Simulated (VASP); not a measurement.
# KPt (P-6m2) in VASP: further runs

KPt is run at these levels: r2SCAN; tasks: single point, relaxation of cell and atoms.

Program: VASP 6.6.1. These are calculated values, not measurements. Logs are shortened: lines on timing, memory, paths and dates and some standing lists are left out, and cuts for length are marked.

### Step 1. The cell of the first run

The structure is hexagonal, space group P-6m2 (No. 187). The conventional cell has a = 2.930 Å, b = 2.930 Å, c = 5.279 Å, α = 90.00°, β = 90.00°, γ = 120.00°. Within 3.9 Å of Pt (site symmetry -6m2) lie 6 Pt at 2.93 Å and 6 K at 3.14 Å. K (site symmetry -6m2) has 6 K at 2.93 Å and 6 Pt at 3.14 Å within 3.9 Å.

### Step 2. Single point, r2SCAN

POSCAR reads:

```
KPt
1.0
    2.9302845032      0.0000000000      0.0000000000
   -1.4651422516      2.5377008201      0.0000000000
    0.0000000000      0.0000000000      5.2787642469
Pt K
1 1
Direct
    0.6666666667      0.3333333333      0.0000000000
    0.0000000000      0.0000000000      0.5000000000
```

INCAR.step1 reads:

```
PREC = Accurate
ENCUT = 520
ISMEAR = -1
SIGMA = 0.05
LREAL = F
LASPH = T
NELM = 60
NBANDS = 16
GGA = PE
ALGO = Normal
EDIFF = 1E-4
LWAVE = T
LCHARG = F
```

INCAR.step2 reads:

```
PREC = Accurate
ENCUT = 520
EDIFF = 1E-7
ISMEAR = -1
SIGMA = 0.05
LREAL = F
LASPH = T
NELM = 60
ALGO = Normal
ISIF = 2
LWAVE = F
LCHARG = F
METAGGA = R2SCAN
LMIXTAU = T
NBANDS = 16
ISTART = 1
```

KPOINTS reads:

```
regular mesh
0
Gamma
  10 10 5
```

Potentials or basis: VASP PAW PBE potentials, release 64 (Pt, K_sv).

Started as:

```
cat potpaw_PBE.64/Pt/POTCAR potpaw_PBE.64/K_sv/POTCAR > POTCAR
cp INCAR.step1 INCAR
mpirun -np 1 vasp_std > vasp.out
cp INCAR.step2 INCAR
mpirun -np 1 vasp_std > vasp.out
```

OUTCAR:

```text
PREC = Accurate
   ENCUT = 520
   EDIFF = 1E-7
   ISMEAR = -1
   LREAL = F
   LASPH = T
   NELM = 60
   ISIF = 2
   METAGGA = R2SCAN
   ISTART = 1

 ion  position               nearest neighbor table
   1  0.667  0.333  0.000-   2 3.14   2 3.14   2 3.14   2 3.14   2 3.14   2 3.14
   2  0.000  0.000  0.500-   1 3.14   1 3.14   1 3.14   1 3.14   1 3.14   1 3.14

  LATTYP: Found a hexagonal cell.
 ALAT       =     2.9302845032
 C/A-ratio  =     1.8014511018

  Lattice vectors:

 A1 = (   2.9302845032,   0.0000000000,   0.0000000000)
 A2 = (  -1.4651422516,   2.5377008201,   0.0000000000)
 A3 = (   0.0000000000,   0.0000000000,   5.2787642469)

Analysis of symmetry for initial positions (statically):
=====================================================================
 Subroutine PRICEL returns:
 Original cell was already a primitive cell.

 Routine SETGRP: Setting up the symmetry group for a
 hexagonal supercell.

 Subroutine GETGRP returns: Found 12 space group operations
 (whereof 12 operations were pure point group operations)
 out of a pool of 24 trial point group operations.

The static configuration has the point symmetry D_3h.

Analysis of symmetry for dynamics (positions and initial velocities):
=====================================================================
 Subroutine PRICEL returns:
 Original cell was already a primitive cell.

 Routine SETGRP: Setting up the symmetry group for a
 hexagonal supercell.

 Subroutine GETGRP returns: Found 12 space group operations
 (whereof 12 operations were pure point group operations)
 out of a pool of 24 trial point group operations.

The dynamic configuration has the point symmetry D_3h.

 Subroutine INISYM returns: Found 12 space group operations
 (whereof 12 operations are pure point group operations),
 and found     1 'primitive' translations

----------------------------------------------------------------------------------------

                                     Primitive cell

  volume of cell :      39.2539

  direct lattice vectors                    reciprocal lattice vectors
     2.930284503  0.000000000  0.000000000     0.341263792  0.197028742  0.000000000
    -1.465142252  2.537700820  0.000000000     0.000000000  0.394057484  0.000000000
     0.000000000  0.000000000  5.278764247     0.000000000  0.000000000  0.189438276

  length of vectors
     2.930284503  2.930284503  5.278764247     0.394057484  0.394057484  0.189438276

  position of ions in fractional coordinates (direct lattice)
     0.666666667  0.333333333  0.000000000
     0.000000000  0.000000000  0.500000000

  ion indices of the primitive-cell ions
   primitive index   ion index
                 1           1
                 2           2

----------------------------------------------------------------------------------------

 KPOINTS: regular mesh

Automatic generation of k-mesh.
 Grid dimensions read from file:
 generate k-points for:   10   10    5

 Generating k-lattice:

  Cartesian coordinates                     Fractional coordinates (reciprocal lattice)
     0.034126379  0.019702874  0.000000000     0.100000000  0.000000000  0.000000000
     0.000000000  0.039405748  0.000000000     0.000000000  0.100000000  0.000000000
     0.000000000  0.000000000  0.037887655     0.000000000  0.000000000  0.200000000

  Length of vectors
     0.039405748  0.039405748  0.037887655

  Shift w.r.t. Gamma in fractional coordinates (k-lattice)
     0.000000000  0.000000000  0.000000000

 Subroutine IBZKPT returns following result:
 ===========================================

 Found     42 irreducible k-points:

 Following reciprocal coordinates:
            Coordinates               Weight
  0.000000  0.000000  0.000000      1.000000
  0.100000  0.000000  0.000000      6.000000
  0.200000  0.000000  0.000000      6.000000
  0.300000  0.000000  0.000000      6.000000
  0.400000  0.000000  0.000000      6.000000
  0.500000  0.000000  0.000000      3.000000
[... 16 lines left out ...]
  0.300000  0.100000  0.200000     24.000000
  0.400000  0.100000  0.200000     24.000000
 [... further k-points ...]
   k-points           NKPTS =     42   k-points in BZ     NKDIM =     42   number of bands    NBANDS=     16
   number of dos      NEDOS =    301   number of ions     NIONS =      2
   total plane-waves  NPLWV =  23040
   dimension x,y,z NGX =    24 NGY =   24 NGZ =   40
   dimension x,y,z NGXF=    48 NGYF=   48 NGZF=   80
   ions per type =               1   1
   NGX,Y,Z   is equivalent  to a cutoff of  13.62, 13.62, 12.60 a.u.
   NGXF,Y,Z  is equivalent  to a cutoff of  27.23, 27.23, 25.19 a.u.
 SYSTEM =  unknown system
   PREC   = accura    normal or accurate (medium, high low for compatibility)
   ISTART =      1    job   : 0-new  1-cont  2-samecut
   ICHARG =      0    charge: 1-file 2-atom 10-const
   ISPIN  =      1    spin polarized calculation?
   LNONCOLLINEAR =      F non collinear calculations
   LSORBIT =      F    spin-orbit coupling
   LASPH  =      T    aspherical Exc in radial PAW
   ENCUT  =  520.0 eV  38.22 Ry    6.18 a.u.   5.45  5.45  9.82*2*pi/ulx,y,z
   NELM   =     60;   NELMIN=  2; NELMDL=  0     # of ELM steps
   EDIFF  = 0.1E-06   stopping-criterion for ELM
   LREAL  =      F    real-space projection
   EDIFFG = 0.1E-05   stopping-criterion for IOM
   NSW    =      0    number of steps for IOM
   IBRION =     -1    ionic relax: 0-MD 1-quasi-New 2-CG
   NFREE  =      0    steps in history (QN), initial steepest desc. (CG)
   ISIF   =      2    stress and relaxation
   ISYM   =      2    0-nonsym 1-usesym 2-fastsym
   POTIM  = 0.5000    time-step for ionic-motion
   TEBEG  =    0.0;   TEEND  =   0.0 temperature during run
   PSTRESS=    0.0 pullay stress
   NELECT =      19.0000    total number of electrons
   NUPDOWN=      -1.0000    fix difference up-down
   EMIN   =  10.00;   EMAX   =-10.00  energy-range for DOS
   EFERMI =   0.00;   METHOD = LEGACY
   ISMEAR =    -1;   SIGMA  =   0.05  broadening in eV -4-tet -1-fermi 0-gaus
   EFERMI_NEDOS =   21; number of points for ismear=-14 and -15
   IALGO  =     38    algorithm
   IMIX   =      4    mixing-type and parameters
     AMIX     =   0.40;   BMIX     =  1.00
     AMIX_MAG =   1.60;   BMIX_MAG =  1.00
  volume/ion in A,a.u.               =      19.63       132.45
  Fermi-wavevector in a.u.,A,eV,Ry     =   1.285381  2.429018 22.479604  1.652204
  Thomas-Fermi vector in A             =   2.417519
   LORBIT       =      0    0 simple, 1 ext, 2 COOP (PROOUT), +10 PAW based schemes
   METAGGA = R2SCAN    functional components
   LHFCALC =     F    Hartree Fock is set to
   AEXX    =    0.0000 exact exchange contribution
   IVDW    =     0    specifies the selected vdW correction
   LEPSILON=     F    determine dielectric tensor
   LRPA    =     F    only Hartree local field effects (RPA)
 non-spin polarized calculation
  energy-cutoff  :      520.00
  volume of cell :       39.25
 maximum number of plane-waves:      1087
 NGX is ok and might be reduce to    24

 number of electron      18.9999999 magnetization

 Free energy of the ion-electron system (eV)
  ---------------------------------------------------
  ext. energy  EPLUGINS =         0.00000000
  ---------------------------------------------------
  free energy    TOTEN  =       -57.09703743 eV

  energy without entropy =      -57.08513383  energy(sigma->0) =      -57.09108563

 E-fermi :   6.1412     XC(G=0): -11.6329

 val. band max:        6.1173862503   @ k =   0.3000   0.1000   0.2000
 cond. band min:       6.1557284665   @ k =   0.3000   0.1000   0.4000
 fundamental gap:      0.0383422162
 Fermi energy:         6.1412281822

 k-point     1 :       0.0000    0.0000    0.0000
  band No.  band energies     occupation
      1     -28.1366      2.00000
      2     -10.5632      2.00000
      3      -9.5158      2.00000
      4      -9.5158      2.00000
      5      -1.0316      2.00000
      6       2.3879      2.00000
[... 8 lines left out ...]
     15      15.6012      0.00000
     16      15.6012      0.00000

 k-point     2 :       0.1000    0.0000    0.0000
  band No.  band energies     occupation
      1     -28.0838      2.00000
      2     -10.5131      2.00000
      3      -9.7964      2.00000
      4      -9.5724      2.00000
      5      -0.6853      2.00000
      6       2.5267      2.00000
[... 8 lines left out ...]
     15      15.4091      0.00000
     16      15.4940      0.00000

 k-point     3 :       0.2000    0.0000    0.0000
  band No.  band energies     occupation
      1     -27.9422      2.00000
      2     -10.4866      2.00000
      3     -10.3788      2.00000
      4      -9.7172      2.00000
      5       0.2389      2.00000
      6       2.7639      2.00000
[... 8 lines left out ...]
     15      15.2296      0.00000
     16      15.3582      0.00000

 k-point     4 :       0.3000    0.0000    0.0000
  band No.  band energies     occupation
      1     -27.7594      2.00000
      2     -11.2728      2.00000
      3     -10.2062      2.00000
      4      -9.8896      2.00000
      5       1.0966      2.00000
      6       2.9759      2.00000
[... 8 lines left out ...]
     15      14.9299      0.00000
     16      15.8728      0.00000
[... 324 lines left out ...]
 k-point    22 :       0.2000    0.1000    0.2000
  band No.  band energies     occupation
      1     -27.8232      2.00000
      2     -10.9379      2.00000
      3     -10.2826      2.00000
      4      -9.9118      2.00000
      5       1.1341      2.00000
      6       2.7653      2.00000
[... 8 lines left out ...]
     15      14.5465      0.00000
     16      14.7480      0.00000

 k-point    23 :       0.3000    0.1000    0.2000
  band No.  band energies     occupation
      1     -27.6536      2.00000
      2     -11.5800      2.00000
      3     -10.1204      2.00000
      4     -10.1100      2.00000
      5       1.4883      2.00000
      6       2.6024      2.00000
[... 8 lines left out ...]
     15      14.8229      0.00000
     16      15.2862      0.00000

 k-point    24 :       0.4000    0.1000    0.2000
  band No.  band energies     occupation
      1     -27.5449      2.00000
      2     -11.9623      2.00000
      3     -10.2430      2.00000
      4     -10.0020      2.00000
      5       1.3626      2.00000
      6       2.3287      2.00000
[... 8 lines left out ...]
     15      15.1209      0.00000
     16      15.4902      0.00000

 [... further k-points ...]

------------------------ aborting loop because EDIFF is reached ----------------------------------------

  FORCE on cell =-STRESS in cart. coord.  units (eV):
  Direction    XX          YY          ZZ          XY          YZ          ZX
  --------------------------------------------------------------------------------------
  -------------------------------------------------------------------------------------
  Total        0.5417035      0.5417035      0.5969083      0.0000000      0.0000000      0.0000000
  in kB       22.1100526     22.1100526     24.3632766      0.0000000      0.0000000      0.0000000
  external PRESSURE =      22.8611272 kB  Pullay stress =       0.0000000 kB

 VOLUME and BASIS-vectors are now :
 -----------------------------------------------------------------------------
  energy-cutoff  :      520.00
  volume of cell :       39.25
      direct lattice vectors                 reciprocal lattice vectors
     2.930284503  0.000000000  0.000000000     0.341263792  0.197028742  0.000000000
    -1.465142252  2.537700820  0.000000000     0.000000000  0.394057484  0.000000000
     0.000000000  0.000000000  5.278764247     0.000000000  0.000000000  0.189438276

 POSITION                                       TOTAL-FORCE (eV/Angst)
 -----------------------------------------------------------------------------------
      1.46514      0.84590      0.00000        -0.000000      0.000000      0.000000
      0.00000      0.00000      2.63938         0.000000     -0.000000      0.000000
 -----------------------------------------------------------------------------------
    total drift:                               -0.000000      0.000000      0.000000

  FREE ENERGIE OF THE ION-ELECTRON SYSTEM (eV)
  ---------------------------------------------------
  free  energy   TOTEN  =       -57.0970374285 eV

  energy  without entropy=      -57.0851338302  energy(sigma->0) =      -57.09108563
```

Wall time 83 s (1 thread of Intel Xeon 6975P-C, shared host); peak memory 0.19 GiB.

Results:

| Item | Value |
| --- | --- |
| Free energy | -57.0970 eV |
| Pressure | 2.3 GPa |
| Band gap on the k mesh | zero (an odd number of electrons rules out a gap without spin polarisation) |

Caveat: the PAW data sets were made with another functional, which shifts forces and pressure a little; spin-orbit coupling is left out, which moves the levels of the heavy elements.

### Step 3. Single point, r2SCAN

This run uses another cell than the first one, of 20.14 Å³/atom.

POSCAR reads:

```
KPt
1.0
    2.9570487610      0.0000000000      0.0000000000
   -1.4785243805      2.5608793473      0.0000000000
    0.0000000000      0.0000000000      5.3178341699
Pt K
1 1
Direct
    0.6666666667      0.3333333333      0.0000000000
    0.0000000000      0.0000000000      0.5000000000
```

INCAR.step1 reads:

```
  ALGO = Normal
  EDIFF = 1E-4
  ENCUT = 520
  GGA = PE
  ISMEAR = -1
  LASPH = True
  LCHARG = False
  LREAL = False
  LWAVE = True
  NBANDS = 16
  NELM = 80
  PREC = Accurate
  SIGMA = 0.05
```

INCAR.step2 reads:

```
  ALGO = Normal
  EDIFF = 1E-7
  ENCUT = 520
  ISIF = 2
  ISMEAR = -1
  ISTART = 1
  LASPH = True
  LCHARG = False
  LMIXTAU = True
  LREAL = False
  LWAVE = False
  METAGGA = R2SCAN
  NBANDS = 16
  NELM = 80
  PREC = Accurate
  SIGMA = 0.05
```

KPOINTS reads:

```
k-points
0
Gamma
  10 10 5
```

Potentials or basis: VASP PAW PBE potentials, release 64 (Pt, K_sv).

Started as:

```
cat potpaw_PBE.64/Pt/POTCAR potpaw_PBE.64/K_sv/POTCAR > POTCAR
cp INCAR.step1 INCAR
mpirun -np 1 vasp_std > vasp.out
cp INCAR.step2 INCAR
mpirun -np 1 vasp_std > vasp.out
```

Wall time 73 s (1 thread of Intel Xeon 6975P-C, shared host); peak memory 0.19 GiB.

It converged, with:

- Free energy: -57.1053 eV
- Pressure: 0.3 GPa
- Band gap on the k mesh: zero (an odd number of electrons rules out a gap without spin polarisation)

Stress tensor (GPa, compression positive):
```
0.21 0.00 0.00
0.00 0.21 0.00
0.00 0.00 0.39
```

Levels at points of the mesh, in eV from the Fermi level:
| k point | band 7 | band 8 | band 9 | band 10 | band 11 | band 12 | band 13 | band 14 |
| --- | --- | --- | --- | --- | --- | --- | --- | --- |
| (0.00, 0.00, 0.00) | -2.60 | -2.60 | -1.17 | -1.17 | 1.68 | 2.13 | 5.77 | 5.77 |
| (0.50, 0.00, 0.00) | -2.51 | -1.75 | 0.10 | 0.48 | 1.86 | 2.37 | 3.96 | 8.46 |

Caveat: the PAW data sets were made with another functional, which shifts forces and pressure a little; spin-orbit coupling is left out, which moves the levels of the heavy elements.

### Step 4. Relaxation of cell and atoms, r2SCAN

This run uses another cell than the first one, of 20.84 Å³/atom.

POSCAR reads:

```
KPt
1.0
    3.0008472788      0.0000000000      0.0000000000
   -1.5004236394      2.5988099763      0.0000000000
    0.0000000000      0.0000000000      5.3455780000
Pt K
1 1
Direct
    0.6666666667      0.3333333333      0.0000000000
    0.0000000000      0.0000000000      0.5000000000
```

INCAR.step1 reads:

```
SYSTEM = KPt
  ALGO = Normal
  EDIFF = 1E-4
  ENCUT = 600
  GGA = PE
  ISMEAR = -1
  LASPH = .TRUE.
  LCHARG = .FALSE.
  LREAL = .FALSE.
  LWAVE = .TRUE.
  NELM = 60
  PREC = Accurate
  SIGMA = 0.05
```

INCAR.step2 reads:

```
SYSTEM = KPt
  ALGO = Normal
  EDIFF = 1E-6
  EDIFFG = -0.01
  ENCUT = 600
  IBRION = 2
  ISIF = 3
  ISMEAR = -1
  ISTART = 1
  LASPH = .TRUE.
  LCHARG = .FALSE.
  LMIXTAU = .TRUE.
  LREAL = .FALSE.
  LWAVE = .FALSE.
  METAGGA = R2SCAN
  NELM = 60
  NSW = 60
  PREC = Accurate
  SIGMA = 0.05
```

KPOINTS reads:

```
k-points
0
G
  10 10 5
  0 0 0
```

Started as:

```
cat potpaw_PBE.64/Pt/POTCAR potpaw_PBE.64/K_sv/POTCAR > POTCAR
cp INCAR.step1 INCAR
mpirun -np 1 vasp_std > vasp.out
cp INCAR.step2 INCAR
mpirun -np 1 vasp_std > vasp.out
```

It took 4.2 min on 1 thread of Intel Xeon 6975P-C, shared host; peak memory 0.21 GiB.

It converged, with:

| Quantity | Value |
| --- | --- |
| Free energy | -57.1057 eV |
| Relaxed volume | 20.22 Å³/atom |
| Relaxed cell | a = 2.960 Å, b = 2.960 Å, c = 5.328 Å, α = 90.00°, β = 90.00°, γ = 120.00° |
| Space group after relaxing (to 0.1 Å) | P-6m2 (No. 187) |
| Energy gained by relaxing | 4.3 meV/atom |
| Ionic steps | 5 |
| Pressure after relaxing | 0.0 GPa |
| Band gap on the k mesh | zero (an odd number of electrons rules out a gap without spin polarisation) |

The path:
```
step  energy change (eV)  largest force (eV/Å)  pressure (GPa)  volume (Å³)
   1              0.0000                0.0000           -1.92        41.69
   2             -0.0080                0.0000            0.50        40.20
   3             -0.0083                0.0000            0.07        40.42
   4             -0.0087                0.0000            0.02        40.43
   5             -0.0087                0.0000            0.01        40.44
```

Final structure:
```yaml
crystal:
  lattice:
    - [2.96017, 0.00000, 0.00000]
    - [-1.48009, 2.56359, 0.00000]
    - [0.00000, 0.00000, 5.32845]
  atoms:
    - { symbol: Pt, position: [0.66667, 0.33333, 0.00000] }
    - { symbol: K, position: [0.00000, 0.00000, 0.50000] }
```

Levels at points of the mesh, in eV from the Fermi level:
| k point | band 7 | band 8 | band 9 | band 10 | band 11 | band 12 | band 13 |
| --- | --- | --- | --- | --- | --- | --- | --- |
| (0.00, 0.00, 0.00) | -2.59 | -2.59 | -1.16 | -1.16 | 1.67 | 2.12 | 5.77 |
| (0.50, 0.00, 0.00) | -2.50 | -1.74 | 0.10 | 0.49 | 1.87 | 2.36 | 3.94 |

Caveat: the PAW data sets were made with another functional, which shifts forces and pressure a little; spin-orbit coupling is left out, which moves the levels of the heavy elements.

### Step 5. The runs side by side

```tsv
task	cell	cutoff (eV)	gap on the mesh (eV)	pressure (GPa)
single point	a = 2.930, b = 2.930, c = 5.279 Å, angles 90.0, 90.0, 120.0°, 2 atoms	520	none	2.3
single point	a = 2.957, b = 2.957, c = 5.318 Å, angles 90.0, 90.0, 120.0°, 2 atoms	520	none	0.3
relaxation of cell and atoms	relaxed from a = 3.001, b = 3.001, c = 5.346 Å, angles 90.0, 90.0, 120.0°, 2 atoms	600	none	0.0
```

Alike in all rows: level r2SCAN; potentials or basis VASP PAW PBE potentials, release 64 (Pt, K_sv); no spin polarisation; k mesh 10 × 10 × 5; smearing fermi-dirac 0.05 eV.

Caveats: the PAW data sets were made with another functional, which shifts forces and pressure a little; spin-orbit coupling is left out, which moves the levels of the heavy elements.

Total energies depend on the potentials used, so only differences within one code and one set of settings carry meaning.

The gap in the log of VASP goes by the Fermi energy; the results here count the filled bands.